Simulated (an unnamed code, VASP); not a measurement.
One calculation of TiAl2, two programs

```
Ti Al
1.0
     1.92999   -5.95698    0.00000
     1.92999    5.95698    0.00000
     0.00000    0.00000    3.93787
Ti Al
2 4
Direct
  0.65673 0.34327 0.00000
  0.34327 0.65673 0.00000
  0.00000 0.00000 0.00000
  0.82803 0.17197 0.50000
  0.17197 0.82803 0.50000
  0.50000 0.50000 0.50000
```

Alike in both runs: functional r2SCAN; k mesh 8 × 8 × 8; occupations fermi-dirac, width 0.1 eV; no spin polarisation.

The unnamed code relaxed the structure, and its values are those at the end. VASP's run is a single point on that final structure, the one shown.

|  | VASP | unnamed code |
| --- | --- | --- |
| version | VASP 6.6.1 | unnamed code |
| potentials or method | VASP PAW PBE potentials, release 64 (Ti_sv, Al) | PAW plane waves |
| plane-wave cutoff (eV) | 520 | 500 |
| valence electrons in the cell | 36 | 36 |

```tsv
	VASP	unnamed code	unnamed code less VASP
pressure (GPa)	5.2	5.2	0.00
```

VASP's potentials were made for PBE, not for r2SCAN. The unnamed code's warnings: stress scf threshold loose.

Run times:

|  | unnamed code | VASP |
| --- | --- | --- |
| wall time | 46 s | not given |
| run on | 2 threads | 1 core |
| processor | Intel Xeon Platinum 8488C (Sapphire Rapids) | Intel Xeon 6975P-C (Granite Rapids) |
| launch command | `dft run input.yaml --threads 2 --pin off --max-ram 5632MiB --backend cpu --events-out ev --progress --plain --runs-dir out` | `mpirun -np 1 vasp_std > vasp.out` |

Each time is that of a single run on a host shared with other jobs, which can slow it. The unnamed code's time covers its whole relaxation, of 3 steps. The unnamed code was a development build. These times show the scale of the cost.
